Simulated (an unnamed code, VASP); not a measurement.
**One calculation of W, two programs**

File INCAR:

```
PREC = Accurate
ENCUT = 520
EDIFF = 1E-6
ISMEAR = 0
SIGMA = 0.15
LREAL = False
LASPH = True
NELM = 60
ALGO = Fast
ISIF = 2
LWAVE = False
LCHARG = False
GGA = CA
NBANDS = 13
```

The input KPOINTS:

```
regular mesh
0
Gamma
  22 22 22
```

The input POSCAR:

```
W
1.0
    0.0000000000      1.9693104656      2.1829806511
    1.9693104656      0.0000000000      2.1829806511
    1.9693104656      1.9693104656      0.0000000000
W
1
Direct
    0.0000000000      0.0000000000      0.0000000000
```

Input for the unnamed code:

```yaml
crystal:
  lattice:
    - [0.0, 1.9693104656, 2.1829806511]
    - [1.9693104656, 0.0, 2.1829806511]
    - [1.9693104656, 1.9693104656, 0.0]
  atoms:
    - { symbol: W, position: [0.0, 0.0, 0.0] }
basis:
  ecutwfc: 420
kpoints:
  mp_grid: { grid: [22, 22, 22] }
hamiltonian:
  xc: lda
  pseudopotentials: { kind: paw, paw: { folder: soft_1 } }
scf:
  occupations: { method: gaussian, width: 0.15 }
output:
  forces: true
  stress: true
  eigenvalues: true
```

Alike in both runs: task single point; functional LDA; k mesh 22 × 22 × 22; occupations gaussian, width 0.15 eV; no spin polarisation.

|  | VASP | unnamed code |
| --- | --- | --- |
| version | VASP 6.6.1 | unnamed code |
| potentials or method | VASP PAW LDA potentials, release 64 (W_sv) | scalar-relativistic, plane waves, PAW |
| plane-wave cutoff (eV) | 520 | 420 |
| valence electrons in the cell | 14 | 14 |

The unnamed code gave:

```
gap on the k mesh at the Fermi level (eV)                     : none
pressure (GPa)                                                : -20.6
traceless stress, the component that is largest in VASP (GPa) : 7.11
```

Problem. What did VASP give for the same quantities?

Solution. gap on the k mesh at the Fermi level (eV): none; pressure (GPa): -19.3; traceless stress, the component that is largest in VASP (GPa): 7.04.

The unnamed code warns that its potentials were made for another functional, while VASP's fit it. LDA's correlation is that of Perdew and Zunger in VASP and of Perdew and Wang (1992) in the unnamed code. A gap of «none» marks a metal or a gap that the smearing closes.

Spin-orbit coupling is off throughout.

Cost of the runs:

- unnamed code: 2.8 s of wall time on 1 thread of an AMD EPYC 9R45 (Zen 5), started by `dft run input.yaml --threads 1 --pin off --max-ram 2048MiB --backend cpu --events-out ev --progress --plain --runs-dir out`.

Each time is that of a single run on a shared host, so it is rough. A run may also have computed things that aren't shown. The unnamed code was a development build.
